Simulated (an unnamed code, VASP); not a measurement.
**One calculation of ZnS, two programs**

The input INCAR:

```
SYSTEM = ZnS
ALGO = Normal
EDIFF = 1E-6
ENCUT = 520
GGA = PE
ISIF = 2
ISMEAR = 0
LASPH = .TRUE.
LCHARG = .FALSE.
LREAL = .FALSE.
LWAVE = .FALSE.
NBANDS = 46
NELM = 60
PREC = Accurate
SIGMA = 0.05
```

Contents of KPOINTS:

```
k-points
0
G
  8 8 2
  0 0 0
```

POSCAR

```
ZnS
1.0
   -3.8454929872      0.0000000000      0.0000000000
   -1.9227464936     -3.3302946170      0.0000000000
   -1.1536478962      0.0000000000     12.6106666151
Zn S
4 4
Direct
    0.1364253648      0.3333333333      0.6563598951
    0.2864253648      0.3333333333      0.1563598951
    0.3947586981      0.6666666667      0.9063598951
    0.5447586981      0.6666666667      0.4063598951
    0.0802413019      0.3333333333      0.8436401049
    0.2302413019      0.3333333333      0.3436401049
    0.6385746352      0.6666666667      0.0936401049
    0.4885746352      0.6666666667      0.5936401049
```

Input for the unnamed code:

```yaml
crystal:
  lattice:
    - [-3.8454929872, 0.0, 0.0]
    - [-1.9227464936, -3.330294617, 0.0]
    - [-1.1536478962, 0.0, 12.6106666151]
  atoms:
    - { symbol: Zn, position: [0.1364253648, 0.3333333333, 0.6563598951] }
    - { symbol: Zn, position: [0.2864253648, 0.3333333333, 0.1563598951] }
    - { symbol: Zn, position: [0.3947586981, 0.6666666667, 0.9063598951] }
    - { symbol: Zn, position: [0.5447586981, 0.6666666667, 0.4063598951] }
    - { symbol: S, position: [0.0802413019, 0.3333333333, 0.8436401049] }
    - { symbol: S, position: [0.2302413019, 0.3333333333, 0.3436401049] }
    - { symbol: S, position: [0.6385746352, 0.6666666667, 0.0936401049] }
    - { symbol: S, position: [0.4885746352, 0.6666666667, 0.5936401049] }
basis:
  ecutwfc: 420
kpoints:
  mp_grid: { grid: [8, 8, 2] }
hamiltonian:
  xc: pbe
scf:
  occupations: { method: gaussian, width: 0.05 }
output:
  forces: true
  stress: true
  eigenvalues: true
```

Alike in both runs: task single point; functional PBE; k mesh 8 × 8 × 2; occupations gaussian, width 0.05 eV; no spin polarisation.

|  | VASP | unnamed code |
| --- | --- | --- |
| version | VASP 6.6.1 | unnamed code |
| potentials or method | VASP PAW PBE potentials, release 64 (Zn, S) | scalar-relativistic, plane waves, PAW |
| plane-wave cutoff (eV) | 520 | 420 |
| valence electrons in the cell | 72 | 72 |

|  | VASP | unnamed code | unnamed code less VASP |
| --- | --- | --- | --- |
| gap on the k mesh at the Fermi level (eV) | 1.71 | 1.71 | -0.003 |
| least direct gap on the mesh (eV) | 1.71 | 1.71 | -0.003 |
| pressure (GPa) | -0.3 | -0.4 | -0.14 |
| traceless stress, the component that is largest in VASP (GPa) | 1.87 | 1.87 | +0.002 |
| rms of the force components (eV/Å) | 0.200 | 0.199 | -0.0013 |

Atom by atom the forces differ by 0.003 eV/Å (rms over components).

How long it took:

- unnamed code: 30 s of wall time on 2 threads of an Intel Xeon Platinum 8259CL (Skylake/Cascade Lake), started by `dft run input.yaml --threads 2 --pin off --max-ram 5120MiB --backend cpu --events-out ev --progress --plain --runs-dir out`.

Each run was timed once on a shared host, so it is rough. A time includes anything else that the run computed. The unnamed code was a development build.
